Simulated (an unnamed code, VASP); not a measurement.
**One calculation of Tl, two programs**

Contents of INCAR:

```
PREC = Accurate ; ENCUT = 520
EDIFF = 1E-8 ; ISMEAR = -1
SIGMA = 0.05 ; LREAL = F
LASPH = T ; NELM = 150
ALGO = Normal ; ISIF = 2
LWAVE = F ; LCHARG = F
MAGMOM = 0 0 0 0 0 0 ; LORBIT = 11
LSORBIT = T ; GGA_COMPAT = F
LORBMOM = T ; GGA = PE
LEFG = T ; NBANDS = 38
```

KPOINTS

```
regular mesh
0
Gamma
  11 11 6
```

POSCAR

```
Tl
1.0
    3.4559983565      0.0000000000      0.0000000000
   -1.7279991783      2.9929823722      0.0000000000
    0.0000000000      0.0000000000      5.5250000000
Tl
2
Direct
    0.3333333333      0.6666666667      0.2500000000
    0.6666666667      0.3333333333      0.7500000000
```

Input for the unnamed code:

```yaml
crystal:
  lattice:
    - [3.4559983565, 0.0, 0.0]
    - [-1.7279991783, 2.9929823722, 0.0]
    - [0.0, 0.0, 5.525]
  atoms:
    - { symbol: Tl, position: [0.3333333333, 0.6666666667, 0.25] }
    - { symbol: Tl, position: [0.6666666667, 0.3333333333, 0.75] }
kpoints:
  mp_grid: { grid: [11, 11, 6] }
  band_path:
    path:
      - [0.0, 0.0, 0.0]
      - [0.5, 0.0, 0.0]
      - [0.3333333333, 0.3333333333, 0.0]
      - [0.0, 0.0, 0.0]
      - [0.0, 0.0, 0.5]
      - [0.5, 0.0, 0.5]
      - [0.3333333333, 0.3333333333, 0.5]
      - [0.0, 0.0, 0.5]
      - [0.5, 0.0, 0.5]
    npoints: 5
scf:
  occupations: { method: fermi_dirac, width: 0.05 }
hamiltonian:
  xc: pbe
  pseudopotentials: { kind: paw_fr }
output:
  forces: true
  stress: true
  eigenvalues: true
  efg: { contact_densities: true }
magnetization:
  noncollinear: true
  spin_orbit: true
```

Alike in both runs: task electric field gradients; functional PBE; k mesh 11 × 11 × 6; occupations fermi-dirac, width 0.05 eV; non-collinear spin, spin-orbit coupling.

|  | VASP | unnamed code |
| --- | --- | --- |
| version | VASP 6.6.1 | unnamed code |
| potentials or method | VASP PAW PBE potentials, release 64 (Tl_d) | PAW with the unnamed code's default frozen-core files, fully relativistic files with spin-orbit coupling |
| plane-wave cutoff (eV) | 520 | 420 |
| valence electrons in the cell | 26 | 26 |

|  | VASP | unnamed code | unnamed code less VASP |
| --- | --- | --- | --- |
| pressure (GPa) | 2.8 | 2.6 | -0.13 |
| traceless stress, the component that is largest in VASP (GPa) | 0.14 | 0.15 | +0.012 |
| size of Vzz on the site where it differs most (V/Å²) | 23.4 | 25.3 | +1.94 |

Time and hardware:

|  | unnamed code | VASP |
| --- | --- | --- |
| wall time | 37 s | not given |
| run on | 1 thread | 1 core |
| processor | Arm Neoverse V1 | Intel Xeon 8259CL |
| launch command | `dft run input.yaml --threads 1 --pin off --max-ram 2048MiB --backend cpu --events-out ev --progress --plain --runs-dir out` | `mpirun -np 1 vasp_ncl > vasp.out` |

Each time is that of a single run on a shared host, so it is rough. A run may also have computed things that aren't shown. The unnamed code was a development build.
